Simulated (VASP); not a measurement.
# HfH2 (I4/mmm) in VASP: further runs

Runs on HfH2. Level: LDA. Tasks: single point.

Everything below comes from runs of VASP 6.6.1. Logs are shortened: lines on timing, memory, paths and dates and some standing lists are left out, and cuts for length are marked.

### Step 1. The cell of the first run

The structure is tetragonal, space group I4/mmm (No. 139). Conventional cell: a = 3.576 Å, b = 3.576 Å, c = 4.125 Å, α = 90.00°, β = 90.00°, γ = 90.00°. Within 2.7 Å of Hf (site symmetry 4/mmm) lie 8 H at 2.06 Å. H (site symmetry -4m2) has 6 H at 2.06 to 2.53 Å and 4 Hf at 2.06 Å within 2.7 Å.

### Step 2. Single point, LDA

Contents of INCAR:

```
SYSTEM = HfH2
PREC = Accurate
ENCUT = 520
EDIFF = 1E-6
ISMEAR = 0
SIGMA = 0.15
LREAL = .False.
LASPH = .True.
NELM = 100
ALGO = Normal
ISIF = 2
LWAVE = .False.
LCHARG = .False.
NBANDS = 13
```

Contents of KPOINTS:

```
regular mesh
0
Gamma
  22 22 22
  0 0 0
```

Contents of POSCAR:

```
HfH2
1.0
   -1.7880114938      1.7880114938      2.0625982388
    1.7880114938     -1.7880114938      2.0625982388
    1.7880114938      1.7880114938     -2.0625982388
Hf H
1 2
Direct
    0.0000000000      0.0000000000      0.0000000000
    0.7500000000      0.2500000000      0.5000000000
    0.2500000000      0.7500000000      0.5000000000
```

Potentials or basis: VASP PAW LDA potentials, release 64 (Hf_pv, H).

On the command line:

```bash
$ cat potpaw_LDA.64/Hf_pv/POTCAR potpaw_LDA.64/H/POTCAR > POTCAR
$ mpirun -np 1 vasp_std > vasp.out
```

OUTCAR:

```text
SYSTEM = HfH2
   PREC = Accurate
   ENCUT = 520
   EDIFF = 1E-6
   ISMEAR = 0
   LREAL = .False.
   LASPH = .True.
   NELM = 100
   ISIF = 2

 ion  position               nearest neighbor table
   1  0.000  0.000  0.000-   2 2.06   3 2.06   2 2.06   3 2.06   2 2.06   3 2.06   2 2.06   3 2.06

   2  0.750  0.250  0.500-   1 2.06   1 2.06   1 2.06   1 2.06
   3  0.250  0.750  0.500-   1 2.06   1 2.06   1 2.06   1 2.06

  LATTYP: Found a body centered tetragonal cell.
 ALAT       =     3.5760229876
 C/A-ratio  =     1.1535710178

  Lattice vectors:

 A1 = (  -1.7880114938,   1.7880114938,   2.0625982388)
 A2 = (   1.7880114938,  -1.7880114938,   2.0625982388)
 A3 = (   1.7880114938,   1.7880114938,  -2.0625982388)

Analysis of symmetry for initial positions (statically):
=====================================================================
 Subroutine PRICEL returns:
 Original cell was already a primitive cell.

 Routine SETGRP: Setting up the symmetry group for a
 body centered tetragonal supercell.

 Subroutine GETGRP returns: Found 16 space group operations
 (whereof 16 operations were pure point group operations)
 out of a pool of 16 trial point group operations.

The static configuration has the point symmetry D_4h.

Analysis of symmetry for dynamics (positions and initial velocities):
=====================================================================
 Subroutine PRICEL returns:
 Original cell was already a primitive cell.

 Routine SETGRP: Setting up the symmetry group for a
 body centered tetragonal supercell.

 Subroutine GETGRP returns: Found 16 space group operations
 (whereof 16 operations were pure point group operations)
 out of a pool of 16 trial point group operations.

The dynamic configuration has the point symmetry D_4h.

 Subroutine INISYM returns: Found 16 space group operations
 (whereof 16 operations are pure point group operations),
 and found     1 'primitive' translations

----------------------------------------------------------------------------------------

                                     Primitive cell

  volume of cell :      26.3764

  direct lattice vectors                    reciprocal lattice vectors
    -1.788011494  1.788011494  2.062598239     0.000000000  0.279640261  0.242412696
     1.788011494 -1.788011494  2.062598239     0.279640261  0.000000000  0.242412696
     1.788011494  1.788011494 -2.062598239     0.279640261  0.279640261  0.000000000

  length of vectors
     3.263170498  3.263170498  3.263170498     0.370084572  0.370084572  0.395471049

  position of ions in fractional coordinates (direct lattice)
     0.000000000  0.000000000  0.000000000
     0.750000000  0.250000000  0.500000000
     0.250000000  0.750000000  0.500000000

  ion indices of the primitive-cell ions
   primitive index   ion index
                 1           1
                 2           2
                 3           3

----------------------------------------------------------------------------------------

 KPOINTS: regular mesh

Automatic generation of k-mesh.
 Grid dimensions read from file:
 generate k-points for:   22   22   22

 Generating k-lattice:

  Cartesian coordinates                     Fractional coordinates (reciprocal lattice)
     0.000000000  0.012710921  0.011018759     0.045454545 -0.000000000  0.000000000
     0.012710921  0.000000000  0.011018759    -0.000000000  0.045454545  0.000000000
     0.012710921  0.012710921  0.000000000     0.000000000  0.000000000  0.045454545

  Length of vectors
     0.016822026  0.016822026  0.017975957

  Shift w.r.t. Gamma in fractional coordinates (k-lattice)
     0.000000000  0.000000000  0.000000000

 Subroutine IBZKPT returns following result:
 ===========================================

 Found    834 irreducible k-points:

 Following reciprocal coordinates:
            Coordinates               Weight
  0.000000  0.000000  0.000000      1.000000
  0.045455  0.000000 -0.000000      8.000000
  0.090909  0.000000 -0.000000      8.000000
  0.136364  0.000000  0.000000      8.000000
  0.181818  0.000000 -0.000000      8.000000
  0.227273  0.000000 -0.000000      8.000000
[... 16 lines left out ...]
  0.500000  0.045455 -0.000000     16.000000
 -0.454545  0.045455  0.000000     16.000000
 [... further k-points ...]
   k-points           NKPTS =    834   k-points in BZ     NKDIM =    834   number of bands    NBANDS=     13
   number of dos      NEDOS =    301   number of ions     NIONS =      3
   total plane-waves  NPLWV =  13824
   dimension x,y,z NGX =    24 NGY =   24 NGZ =   24
   dimension x,y,z NGXF=    48 NGYF=   48 NGZF=   48
   ions per type =               1   2
   NGX,Y,Z   is equivalent  to a cutoff of  12.23, 12.23, 12.23 a.u.
   NGXF,Y,Z  is equivalent  to a cutoff of  24.45, 24.45, 24.45 a.u.
 SYSTEM =  HfH2
   PREC   = accura    normal or accurate (medium, high low for compatibility)
   ISTART =      0    job   : 0-new  1-cont  2-samecut
   ICHARG =      2    charge: 1-file 2-atom 10-const
   ISPIN  =      1    spin polarized calculation?
   LNONCOLLINEAR =      F non collinear calculations
   LSORBIT =      F    spin-orbit coupling
   LASPH  =      T    aspherical Exc in radial PAW
   ENCUT  =  520.0 eV  38.22 Ry    6.18 a.u.   6.07  6.07  6.07*2*pi/ulx,y,z
   NELM   =    100;   NELMIN=  2; NELMDL= -5     # of ELM steps
   EDIFF  = 0.1E-05   stopping-criterion for ELM
   LREAL  =      F    real-space projection
   EDIFFG = 0.1E-04   stopping-criterion for IOM
   NSW    =      0    number of steps for IOM
   IBRION =     -1    ionic relax: 0-MD 1-quasi-New 2-CG
   NFREE  =      0    steps in history (QN), initial steepest desc. (CG)
   ISIF   =      2    stress and relaxation
   ISYM   =      2    0-nonsym 1-usesym 2-fastsym
   POTIM  = 0.5000    time-step for ionic-motion
   TEBEG  =    0.0;   TEEND  =   0.0 temperature during run
   PSTRESS=    0.0 pullay stress
   NELECT =      12.0000    total number of electrons
   NUPDOWN=      -1.0000    fix difference up-down
   EMIN   =  10.00;   EMAX   =-10.00  energy-range for DOS
   EFERMI =   0.00;   METHOD = LEGACY
   ISMEAR =     0;   SIGMA  =   0.15  broadening in eV -4-tet -1-fermi 0-gaus
   EFERMI_NEDOS =   21; number of points for ismear=-14 and -15
   IALGO  =     38    algorithm
   IMIX   =      4    mixing-type and parameters
     AMIX     =   0.40;   BMIX     =  1.00
     AMIX_MAG =   1.60;   BMIX_MAG =  1.00
  volume/ion in A,a.u.               =       8.79        59.33
  Fermi-wavevector in a.u.,A,eV,Ry     =   1.259109  2.379372 21.570088  1.585357
  Thomas-Fermi vector in A             =   2.392686
   LORBIT       =      0    0 simple, 1 ext, 2 COOP (PROOUT), +10 PAW based schemes
   GGA     = CA    functional components
   LHFCALC =     F    Hartree Fock is set to
   AEXX    =    0.0000 exact exchange contribution
   IVDW    =     0    specifies the selected vdW correction
   LEPSILON=     F    determine dielectric tensor
   LRPA    =     F    only Hartree local field effects (RPA)
 non-spin polarized calculation
 Gauss-broadening in eV      SIGMA  =   0.15
  energy-cutoff  :      520.00
  volume of cell :       26.38
 maximum number of plane-waves:       731
   NGX = 13   NGY = 13   NGZ = 13

 number of electron      12.0000000 magnetization

 Free energy of the ion-electron system (eV)
  ---------------------------------------------------
  ext. energy  EPLUGINS =         0.00000000
  ---------------------------------------------------
  free energy    TOTEN  =       -19.43633681 eV

  energy without entropy =      -19.43149932  energy(sigma->0) =      -19.43391807

 E-fermi :   5.1747     XC(G=0): -11.6150

 val. band max:        5.1673366209   @ k =  -0.1818  -0.3636   0.1818
 cond. band min:       5.1788552414   @ k =  -0.1818   0.1818   0.0455
 fundamental gap:      0.0115186205
 Fermi energy:         5.1746645934

 k-point     1 :       0.0000    0.0000    0.0000
  band No.  band energies     occupation
      1     -25.5769      2.00000
      2     -25.5769      2.00000
      3     -25.5188      2.00000
      4      -5.9540      2.00000
      5       4.4115      2.00000
      6       4.7635      1.99989
      7       4.7635      1.99989
      8       5.9906      0.00000
      9       6.4597      0.00000
     10       8.1890      0.00000
     11      16.5724      0.00000
     12      16.5724      0.00000
     13      16.7449      0.00000

 k-point     2 :       0.0455    0.0000   -0.0000
  band No.  band energies     occupation
      1     -25.5846      2.00000
      2     -25.5798      2.00000
      3     -25.5237      2.00000
      4      -5.8959      2.00000
      5       3.7858      2.00000
      6       4.7856      1.99976
      7       5.1639      1.08077
      8       6.3047      0.00000
      9       6.4513      0.00000
     10       8.1529      0.00000
     11      16.3977      0.00000
     12      16.6933      0.00000
     13      16.7481      0.00000

 k-point     3 :       0.0909    0.0000   -0.0000
  band No.  band energies     occupation
      1     -25.6123      2.00000
      2     -25.5884      2.00000
      3     -25.5326      2.00000
      4      -5.7249      2.00000
      5       2.9987      2.00000
      6       4.8355      1.99862
      7       5.4252      0.01819
      8       6.4495      0.00000
      9       7.0739      0.00000
     10       8.0741      0.00000
     11      15.9033      0.00000
     12      16.7486      0.00000
     13      17.0475      0.00000

 k-point     4 :       0.1364    0.0000    0.0000
  band No.  band energies     occupation
      1     -25.6633      2.00000
      2     -25.6018      2.00000
      3     -25.5389      2.00000
      4      -5.4506      2.00000
      5       2.2600      2.00000
      6       4.8659      1.99640
      7       5.6321      0.00002
      8       6.5186      0.00000
      9       7.6956      0.00000
     10       8.2709      0.00000
     11      15.2494      0.00000
     12      16.7468      0.00000
     13      17.6119      0.00000

 k-point     5 :       0.1818    0.0000   -0.0000
  band No.  band energies     occupation
      1     -25.7319      2.00000
      2     -25.6191      2.00000
      3     -25.5428      2.00000
      4      -5.0901      2.00000
      5       1.6030      2.00000
      6       4.8265      1.99897
      7       5.8513      0.00000
      8       6.7295      0.00000
      9       7.6664      0.00000
     10       9.1373      0.00000
     11      14.6015      0.00000
     12      16.7407      0.00000
     13      17.9849      0.00000
[... 257 lines left out ...]
 k-point    22 :       0.4545    0.0455   -0.0000
  band No.  band energies     occupation
      1     -26.1209      2.00000
      2     -25.7236      2.00000
      3     -25.5577      2.00000
      4      -2.9683      2.00000
      5       0.1207      2.00000
      6       4.0285      2.00000
      7       6.3157      0.00000
      8       8.4961      0.00000
      9       9.9073      0.00000
     10      10.3621      0.00000
     11      11.6807      0.00000
     12      15.7205      0.00000
     13      16.7470      0.00000

 k-point    23 :       0.5000    0.0455   -0.0000
  band No.  band energies     occupation
      1     -26.1227      2.00000
      2     -25.7233      2.00000
      3     -25.5586      2.00000
      4      -2.9717      2.00000
      5       0.1679      2.00000
      6       4.0231      2.00000
      7       6.2616      0.00000
      8       8.5072      0.00000
      9       9.9172      0.00000
     10      10.3609      0.00000
     11      11.6514      0.00000
     12      15.7528      0.00000
     13      16.7466      0.00000

 k-point    24 :      -0.4545    0.0455    0.0000
  band No.  band energies     occupation
      1     -26.1032      2.00000
      2     -25.7172      2.00000
      3     -25.5589      2.00000
      4      -3.0593      2.00000
      5       0.1680      2.00000
      6       4.0652      2.00000
      7       6.2302      0.00000
      8       8.4381      0.00000
      9       9.7401      0.00000
     10      10.2363      0.00000
     11      11.9732      0.00000
     12      15.9545      0.00000
     13      16.7531      0.00000

 [... further k-points ...]

------------------------ aborting loop because EDIFF is reached ----------------------------------------

  FORCE on cell =-STRESS in cart. coord.  units (eV):
  Direction    XX          YY          ZZ          XY          YZ          ZX
  --------------------------------------------------------------------------------------
  -------------------------------------------------------------------------------------
  Total       -1.9180413     -1.9180413     -0.8992077      0.0000000      0.0000000     -0.0000000
  in kB     -116.5073422   -116.5073422    -54.6204626      0.0000000      0.0000000     -0.0000000
  external PRESSURE =     -95.8783823 kB  Pullay stress =       0.0000000 kB

 VOLUME and BASIS-vectors are now :
 -----------------------------------------------------------------------------
  energy-cutoff  :      520.00
  volume of cell :       26.38
      direct lattice vectors                 reciprocal lattice vectors
    -1.788011494  1.788011494  2.062598239     0.000000000  0.279640261  0.242412696
     1.788011494 -1.788011494  2.062598239     0.279640261  0.000000000  0.242412696
     1.788011494  1.788011494 -2.062598239     0.279640261  0.279640261  0.000000000

 POSITION                                       TOTAL-FORCE (eV/Angst)
 -----------------------------------------------------------------------------------
      0.00000      0.00000      0.00000         0.000000     -0.000000      0.000000
      0.00000      1.78801      1.03130        -0.000000     -0.000000      0.000000
      1.78801      0.00000      1.03130         0.000000      0.000000     -0.000000
 -----------------------------------------------------------------------------------
    total drift:                                0.000000      0.000000      0.000000

  FREE ENERGIE OF THE ION-ELECTRON SYSTEM (eV)
  ---------------------------------------------------
  free  energy   TOTEN  =       -19.4363368148 eV

  energy  without entropy=      -19.4314993245  energy(sigma->0) =      -19.43391807
```

Run time: 65 s. Hardware: 1 thread of Intel Xeon 6975P-C (Granite Rapids), shared host; peak memory 0.38 GiB.

What came out:

```yaml
Free_energy: -19.4363 eV
Pressure: -9.6 GPa
Band_gap_on_the_k_mesh: zero (bands 6 and 7 overlap by 1.22 eV)
```

Caveat: the stress differs along the axes, from -12 to -5 GPa; spin-orbit coupling is left out, which moves the levels of the heavy elements.

(Part 1 of 2 ends here.)

The gap in the log of VASP goes by the Fermi energy; the results here count the filled bands.